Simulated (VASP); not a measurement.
Write the native input for VASP 6.6.1 that does the following.

| Property | Result |
| --- | --- |
| Task | single point |
| Functional | PBE |
| Potentials or basis | VASP PAW PBE potentials, release 64 (Bi_d, Te, I) |
| Cutoff | 400 eV |
| k mesh | 6 × 6 × 1 |
| Occupations | gaussian, width 0.01 eV |
| Spin | non-collinear spin, zero start, spin-orbit coupling |
| Starting moments | [[0.0, 0.0, 0.0], [0.0, 0.0, 0.0], [0.0, 0.0, 0.0]] μB |
| Dipole correction | yes |
| Further INCAR settings | ALGO = Normal; EDIFF = 1e-06; NBANDS = 41; NELMDL = -8 |

The structure of BiTeI lies in POSCAR:

```
BiTeI
1.0
    4.4018411075      0.0000000000      0.0000000000
   -2.2009205537      3.8121062225      0.0000000000
    0.0000000000      0.0000000000     30.7952756536
Bi Te I
1 1 1
Direct
    0.0000000000      0.0000000000      0.2962930832
    0.3333333333      0.6666666667      0.3512277704
    0.6666666667      0.3333333333      0.2292370071
```

The input as run:

INCAR

```
ALGO = Normal
DIPOL = 0.5 0.5 0.292
EDIFF = 1E-6
ENCUT = 400
GGA = PE
GGA_COMPAT = False
IDIPOL = 3
ISIF = 2
ISMEAR = 0
LASPH = True
LCHARG = False
LDIPOL = True
LORBIT = 11
LORBMOM = True
LREAL = False
LSORBIT = True
LWAVE = False
MAGMOM = 0 0 0 0 0 0 0 0 0
NBANDS = 41
NELM = 200
NELMDL = -8
PREC = Accurate
SIGMA = 0.01
```

KPOINTS

```
k-points
0
Gamma
  6 6 1
```

Potentials or basis: VASP PAW PBE potentials, release 64 (Bi_d, Te, I).

The run is started by

```bash
$ cat potpaw_PBE.64/Bi_d/POTCAR potpaw_PBE.64/Te/POTCAR potpaw_PBE.64/I/POTCAR > POTCAR
$ mpirun -np 1 vasp_ncl > vasp.out
```

Results of the run:

The largest force is 0.242 eV/Å and the net moment is 0.00 μB per cell. The valence electrons inside the program's atomic spheres are Bi 12.65; Te 3.35; I 4.28.

Run time: 8.8 min on 1 thread of AMD EPYC 7R13 Processor (Zen 3), on a shared host, peak memory 1.2 GiB.
